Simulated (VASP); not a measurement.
# HfO2 (Fm-3m) in VASP: further runs, part 2 of 2

VASP 6.6.1. The steps go on from the part before.

### Step 3. Vibrations by perturbation theory, PBE

The input, INCAR:

```
PREC     = Accurate       # precision mode
ENCUT    = 520            # plane-wave cutoff, eV
EDIFF    = 1E-8           # SCF threshold, eV
ISMEAR   = 0              # smearing method
SIGMA    = 0.01           # smearing width, eV
LREAL    = F              # projectors in reciprocal space
LASPH    = T              # aspherical terms in the spheres
NELM     = 100            # most SCF steps
ALGO     = Normal         # electronic algorithm
ISIF     = 2              # what is computed and relaxed
LWAVE    = F              # write WAVECAR
LCHARG   = F              # write CHGCAR
GGA      = PE             # functional
NBANDS   = 18             # bands
IBRION   = 8              # ionic algorithm
NSW      = 1              # ionic steps
LEPSILON = T              # dielectric tensor by DFPT
```

The input, KPOINTS:

```
regular mesh
0
Gamma
  8 8 8
```

The input, POSCAR:

```
HfO2
1.0
    0.0000000000      2.5488057759      2.5488057759
    2.5488057759      0.0000000000      2.5488057759
    2.5488057759      2.5488057759      0.0000000000
Hf O
1 2
Direct
    0.0000000000      0.0000000000      0.0000000000
    0.2500000000      0.2500000000      0.2500000000
    0.7500000000      0.7500000000      0.7500000000
```

Potentials or basis: VASP PAW PBE potentials, release 64 (Hf_pv, O).

Command:

```
$ cat potpaw_PBE.64/Hf_pv/POTCAR potpaw_PBE.64/O/POTCAR > POTCAR
$ mpirun -np 1 vasp_std > vasp.out
```

OUTCAR:

```text
PREC = Accurate
   ENCUT = 520
   EDIFF = 1E-8
   ISMEAR = 0
   LREAL = F
   LASPH = T
   NELM = 100
   ISIF = 2
   GGA = PE
   IBRION = 8
   NSW = 1
   LEPSILON = T

 ion  position               nearest neighbor table
   1  0.000  0.000  0.000-   3 2.21   3 2.21   3 2.21   2 2.21   3 2.21   2 2.21   2 2.21   2 2.21

   2  0.250  0.250  0.250-   1 2.21   1 2.21   1 2.21   1 2.21
   3  0.750  0.750  0.750-   1 2.21   1 2.21   1 2.21   1 2.21

  LATTYP: Found a face centered cubic cell.
 ALAT       =     5.0976115518

  Lattice vectors:

 A1 = (   0.0000000000,   2.5488057759,   2.5488057759)
 A2 = (   2.5488057759,   0.0000000000,   2.5488057759)
 A3 = (   2.5488057759,   2.5488057759,   0.0000000000)

Analysis of symmetry for initial positions (statically):
=====================================================================
 Subroutine PRICEL returns:
 Original cell was already a primitive cell.

 Routine SETGRP: Setting up the symmetry group for a
 face centered cubic supercell.

 Subroutine GETGRP returns: Found 48 space group operations
 (whereof 48 operations were pure point group operations)
 out of a pool of 48 trial point group operations.

The static configuration has the point symmetry O_h .

Analysis of symmetry for dynamics (positions and initial velocities):
=====================================================================
[... 780 lines left out ...]
 ion    1
    1     5.51135     0.00000     0.00000
    2     0.00000     5.51135     0.00000
    3     0.00000     0.00000     5.51135
 ion    2
    1    -2.75567     0.00000     0.00000
    2     0.00000    -2.75567     0.00000
    3     0.00000     0.00000    -2.75567
 ion    3
    1    -2.75567     0.00000     0.00000
    2     0.00000    -2.75567     0.00000
    3     0.00000     0.00000    -2.75567

 INTERNAL STRAIN TENSOR FOR ION    3 for displacements in x,y,z  (eV/Angst):
          X           Y           Z          XY          YZ          ZX
  --------------------------------------------------------------------------------
  x     0.00000    -0.00000    -0.00000     0.00000     6.06416     0.00000
  y     0.00000    -0.00000     0.00000     0.00000     0.00000     6.06416
  z    -0.00000    -0.00000     0.00000     6.06416     0.00000     0.00000

 SECOND DERIVATIVES (NOT SYMMETRIZED)
 ------------------------------------
               1X          1Y          1Z          2X          2Y          2Z          3X          3Y          3Z
  1X    -4.353928    0.000000    0.000000    2.176964    0.000000    0.000000    2.176964    0.000000    0.000000
  1Y     0.000000   -4.353928    0.000000    0.000000    2.176964    0.000000    0.000000    2.176964    0.000000
  1Z     0.000000    0.000000   -4.353928    0.000000    0.000000    2.176964    0.000000    0.000000    2.176964
  2X     2.165765    0.000000    0.000000  -10.275793    0.000000    0.000000    8.110029    0.000000    0.000000
  2Y     0.000000    2.165765    0.000000    0.000000  -10.275793    0.000000    0.000000    8.110029    0.000000
  2Z     0.000000    0.000000    2.165765    0.000000    0.000000  -10.275793    0.000000    0.000000    8.110029
  3X     2.165765    0.000000    0.000000    8.110029    0.000000    0.000000  -10.275793    0.000000    0.000000
  3Y     0.000000    2.165765    0.000000    0.000000    8.110029    0.000000    0.000000  -10.275793    0.000000
  3Z     0.000000    0.000000    2.165765    0.000000    0.000000    8.110029    0.000000    0.000000  -10.275793

 Eigenvectors and eigenvalues of the dynamical matrix
 ----------------------------------------------------

   1 f  =   16.758389 THz   105.296062 2PiTHz  558.999681 cm-1    69.307096 meV
             X         Y         Z           dx          dy          dz
      0.000000  0.000000  0.000000     0.000000   -0.000000    0.000000
      1.274403  1.274403  1.274403     0.061147   -0.704458    0.000000
      3.823209  3.823209  3.823209    -0.061147    0.704458    0.000000
[... 43 lines left out ...]
   9 f/i=    0.005796 THz     0.036418 2PiTHz    0.193339 cm-1     0.023971 meV
             X         Y         Z           dx          dy          dz
      0.000000  0.000000  0.000000     0.666324    0.038553   -0.633903
      1.274403  1.274403  1.274403     0.200014    0.011573   -0.190282
      3.823209  3.823209  3.823209     0.200014    0.011573   -0.190282

--------------------------------------------------------------------------------------------------------

 MACROSCOPIC STATIC DIELECTRIC TENSOR IONIC CONTRIBUTION
 ------------------------------------------------------
          38.186010    -0.000000     0.000000
          -0.000000    38.186010     0.000000
           0.000000     0.000000    38.186010
 ------------------------------------------------------

 ELASTIC MODULI CONTR FROM IONIC RELAXATION (kBar)
 Direction    XX          YY          ZZ          XY          YZ          ZX
 --------------------------------------------------------------------------------
 XX          -0.0000      0.0000      0.0000      0.0000     -0.0000     -0.0000
 YY           0.0000     -0.0000      0.0000      0.0000      0.0000      0.0000
 ZZ           0.0000      0.0000     -0.0000     -0.0000      0.0000     -0.0000
 XY           0.0000      0.0000     -0.0000   -193.5344     -0.0000      0.0000
 YZ          -0.0000      0.0000      0.0000     -0.0000   -193.5344     -0.0000
 ZX          -0.0000      0.0000     -0.0000      0.0000     -0.0000   -193.5344
 --------------------------------------------------------------------------------

 PIEZOELECTRIC TENSOR IONIC CONTR  for field in x, y, z        (C/m^2)
          XX          YY          ZZ          XY          YZ          ZX
  --------------------------------------------------------------------------------
  x    -0.00000     0.00000    -0.00000    -0.00000    -0.00000    -0.00000
  y    -0.00000     0.00000     0.00000     0.00000    -0.00000     0.00000
  z     0.00000    -0.00000    -0.00000    -0.00000     0.00000    -0.00000
```

OSZICAR:

```text
N       E                     dE             d eps       ncg     rms          rms(c)
DAV:   1     0.934079817445E+02    0.93408E+02   -0.12673E+04  1044   0.121E+03
DAV:   2    -0.318798883270E+02   -0.12529E+03   -0.12019E+03  1358   0.288E+02
DAV:   3    -0.360267092771E+02   -0.41468E+01   -0.41276E+01  1180   0.464E+01
[... 173 lines left out ...]
RMM:   8    -0.368269530265E+00   -0.48805E-05   -0.74351E-09  5934   0.883E-04    0.510E-04
RMM:   9    -0.368270064212E+00   -0.53395E-06   -0.83134E-09  6309   0.225E-04    0.124E-04
RMM:  10    -0.368269678189E+00    0.38602E-06   -0.60325E-09  6463   0.960E-05    0.178E-05
RMM:  11    -0.368269645059E+00    0.33130E-07   -0.94521E-09  6600   0.547E-05    0.181E-05
RMM:  12    -0.368269663953E+00   -0.18894E-07   -0.96701E-09  6575   0.502E-05    0.291E-06
RMM:  13    -0.368269662012E+00    0.19407E-08    0.32697E-08  6528   0.460E-05    0.166E-06
 Linear response finished
```

stdout:

```text
POSCAR found type information on POSCAR HfO
 POSCAR found :  2 types and       3 ions
 scaLAPACK will be used
 LDA part: xc-table for (Slater+PW92), standard interpolation
 POSCAR, INCAR and KPOINTS ok, starting setup
 FFT: planning ... GRIDC
 FFT: planning ... GRID_SOFT
 FFT: planning ... GRID
 WAVECAR not read
 entering main loop
[... 23 lines left out ...]
  Direction:   3
 dielectric tensor                  component  3 :     0.004     0.034     5.263
 Linear response DOF=           2
 Linear response progress:
 first order change of Fermi-energy  -0.29422E-03
 force on displaced ion       1 direction 1 :  -4.354   0.000   0.000
 Born effective charge ion    1 direction 1 :   5.511   0.000   0.000
 Linear response progress:
 first order change of Fermi-energy  -0.28513E-04
 force on displaced ion       2 direction 1 : -10.276  -0.000  -0.000
 Born effective charge ion    2 direction 1 :  -2.756   0.000   0.000
 Born effective charges drift removed
 Linear response finished
```

Wall time 3 min (1 thread of Intel Xeon 6975P-C (Granite Rapids), shared host); peak memory 0.3 GiB.

Results:

```
Electronic dielectric tensor (diagonal)                 : 5.26
Born charges (mean of the diagonal)                     : Hf +5.51; O -2.76 e
Highest phonon frequency at Γ, LO-TO splitting left out : 559 cm⁻¹
```

Phonon frequencies in cm⁻¹ (negative: imaginary):
```
              q point                    frequencies
(0.000, 0.000, 0.000)  0 0 0 208 208 208 559 559 559
```

Electronic dielectric tensor:
```
5.26 0.00 0.00
0.00 5.26 0.00
0.00 0.00 5.26
```

Born effective charge tensors (e):
atom 1, Hf
```
5.51 0.00 0.00
0.00 5.51 0.00
0.00 0.00 5.51
```
atom 2, O
```
-2.76  0.00  0.00
 0.00 -2.76  0.00
 0.00  0.00 -2.76
```
atom 3, O
```
-2.76  0.00  0.00
 0.00 -2.76  0.00
 0.00  0.00 -2.76
```

Caveat: the cell wasn't relaxed at this level first, which shifts response properties; spin-orbit coupling is left out, which moves the levels of the heavy elements.

### Step 4. Elastic constants, PBE

The input, INCAR:

```
ALGO = Normal
EDIFF = 1E-8
ENCUT = 600
GGA = PE
IBRION = 6
ISIF = 3
ISMEAR = 0
LASPH = T
LCHARG = F
LREAL = F
LWAVE = F
NBANDS = 18
NELM = 80
NFREE = 2
NSW = 1
POTIM = 0.015
PREC = Accurate
SIGMA = 0.01
```

The input, KPOINTS:

```
k-points
0
Gamma
  8 8 8
```

POSCAR is that of step 3.

Command:

```
$ cat potpaw_PBE.64/Hf_pv/POTCAR potpaw_PBE.64/O/POTCAR > POTCAR
$ mpirun -np 1 vasp_std > vasp.out
```

It took 7 min on 1 thread of Intel Xeon 6975P-C (Granite Rapids), shared host; peak memory 0.37 GiB.

The run converged. Its results:

* Elastic constants C11, C12, C44: 541, 82, 64 GPa
* Voigt bulk modulus: 235 GPa
* Highest phonon frequency at Γ, LO-TO splitting left out: 559 cm⁻¹

Phonon frequencies in cm⁻¹ (negative: imaginary):
```
              q point                    frequencies
(0.000, 0.000, 0.000)  0 0 0 208 208 208 559 559 559
```

Elastic tensor in Voigt notation (GPa, in the Cartesian axes of the cell as first typed):
```
541  82  82   0   0   0
 82 541  82   0   0   0
 82  82 541   0   0   0
  0   0   0  64   0   0
  0   0   0   0  64   0
  0   0   0   0   0  64
```

Clamped-ion elastic tensor (GPa):
```
541  82  82   0   0   0
 82 541  82   0   0   0
 82  82 541   0   0   0
  0   0   0  83   0   0
  0   0   0   0  83   0
  0   0   0   0   0  83
```

Pressure term: the cell is under a tension of 3.9 GPa (a pressure of −3.9 GPa), the mean of the first three numbers on OUTCAR's first "in kB" line. VASP's IBRION = 6 tables leave the pressure out of the nine constants of the upper-left block (C11, C12, …, C33). This is a convention, and it matters only for a stressed cell: the moduli and the test of stability need the slopes of stress against strain, which include it. So 3.9 GPa was taken from those nine, and the others, such as C44, are unchanged. That makes C11 541 GPa in place of 544, and the Voigt bulk modulus 235 GPa in place of 239.

Caveat: the cell is under stress, which shifts elastic constants; spin-orbit coupling is left out, which moves the levels of the heavy elements.
